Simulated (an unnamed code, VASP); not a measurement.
## CaO: VASP beside the unnamed code

```
Ca O
1.0
     3.41540    0.00000    0.00000
    -1.70770    2.95782    0.00000
     0.00000    0.00000    5.57731
Ca O
2 2
Cartesian
  0.0000 0.0000 0.0000
  0.0000 0.0000 2.7887
  0.0000 1.9719 1.3943
  1.7077 0.9859 4.1830
```

Alike in both runs: task relaxation of cell and atoms; functional PBE; k mesh 9 × 9 × 6; occupations gaussian, width 0.02 eV; no spin polarisation.

```csv
,VASP,unnamed code
version,VASP 6.6.1,unnamed code
potentials or method,"VASP PAW PBE potentials, release 64 (Ca_sv, O)","scalar-relativistic, plane waves, PAW"
plane-wave cutoff (eV),600,420
valence electrons in the cell,32,32
```

```csv
,VASP,unnamed code,unnamed code less VASP
"gap on the k mesh at the Fermi level, each at its own relaxed structure (eV)",3.77,3.80,+0.026
relaxed volume (Å³/atom),14.29,14.22,-0.067
```

Cost of the runs:

|  | VASP | unnamed code |
| --- | --- | --- |
| wall time | not given | 21 s |
| run on | 1 core | 1 thread |
| processor | Intel Xeon 6975P-C (Granite Rapids) | Arm Neoverse V1 |
| launch command | `mpirun -np 1 vasp_std > vasp.out` | `dft run input.yaml --threads 1 --pin off --max-ram 2560MiB --backend cpu --events-out ev --progress --plain --runs-dir out` |

Each time is that of a single run on a shared host, so it is rough. The unnamed code's time covers its whole relaxation, of 7 steps. The unnamed code was a development build. These times show the scale of the cost.
